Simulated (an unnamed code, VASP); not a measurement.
## Two plane-wave programs on NaB

File INCAR:

```
SYSTEM = NaB
ALGO = Normal ; EDIFF = 1E-7
ENCUT = 520 ; GGA = PE
ISIF = 2 ; ISMEAR = -1
LASPH = .TRUE. ; LCHARG = .FALSE.
LREAL = .FALSE. ; LWAVE = .FALSE.
NBANDS = 12 ; NELM = 80
PREC = Accurate ; SIGMA = 0.15
```

KPOINTS

```
k-points
0
G
  6 6 6
  0 0 0
```

Contents of POSCAR:

```
NaB
1.0
   -0.0490679464      2.7606834639      2.6256792239
    2.6442182222     -0.0260963605      2.6027176213
    2.6261684059      2.7196620617     -0.0080465442
Na B
1 1
Direct
    0.9879100000      0.0027100000      0.0092500000
    0.5029100000      0.4706700000      0.5217600000
```

Input for the unnamed code:

```yaml
crystal:
  lattice:
    - [-0.049067946425042926, 2.7606834638692006, 2.6256792238883553]
    - [2.644218222161255, -0.02609636051984989, 2.6027176212886407]
    - [2.626168405856784, 2.7196620616595357, -0.008046544215378352]
  atoms:
    - { symbol: Na, position: [0.98791, 0.00271, 0.00925] }
    - { symbol: B, position: [0.50291, 0.47067, 0.52176] }
basis:
  ecutwfc: 540.0
  xc_grid: 2
kpoints:
  mp_grid:
    grid: [6, 6, 6]
hamiltonian:
  xc: pbe
scf:
  convergence:
    dr2_threshold: 1.0e-09
  occupations:
    method: fermi_dirac
    width: 0.15
output:
  forces: true
  stress: true
```

Alike in both runs: task single point; functional PBE; k mesh 6 × 6 × 6; occupations fermi-dirac, width 0.15 eV; no spin polarisation.

|  | VASP | unnamed code |
| --- | --- | --- |
| version | VASP 6.6.1 | unnamed code |
| potentials or method | VASP PAW PBE potentials, release 64 (Na_pv, B), cutoff 520 eV | plane waves, PAW |
| valence electrons in the cell | 10 | 12 |

|  | VASP | unnamed code | unnamed code less VASP |
| --- | --- | --- | --- |
| pressure (GPa) | 0.8 | 0.8 | -0.03 |
| traceless stress, the component that is largest in VASP (GPa) | -1.96 | -1.94 | +0.013 |
| rms of the force components (eV/Å) | 0.132 | 0.132 | -0.0006 |

Atom by atom the forces differ by 0.001 eV/Å (rms over components). VASP's potentials hold 10 valence electrons a cell and the unnamed code's 12, so a difference there can come from the potentials and not from the codes. The unnamed code's warnings: stress scf threshold loose.

Cost of the runs:

|  | unnamed code | VASP |
| --- | --- | --- |
| wall time | 3.4 s | not given |
| run on | 1 thread | 1 core |
| processor | Arm Neoverse V2 | AMD EPYC 7R13 |
| launch command | not recorded | `mpirun -np 1 vasp_std > vasp.out` |

Each time is that of a single run on a shared host, so it is rough. A run may also have computed things that aren't shown. The unnamed code was a development build. These times show the scale of the cost.
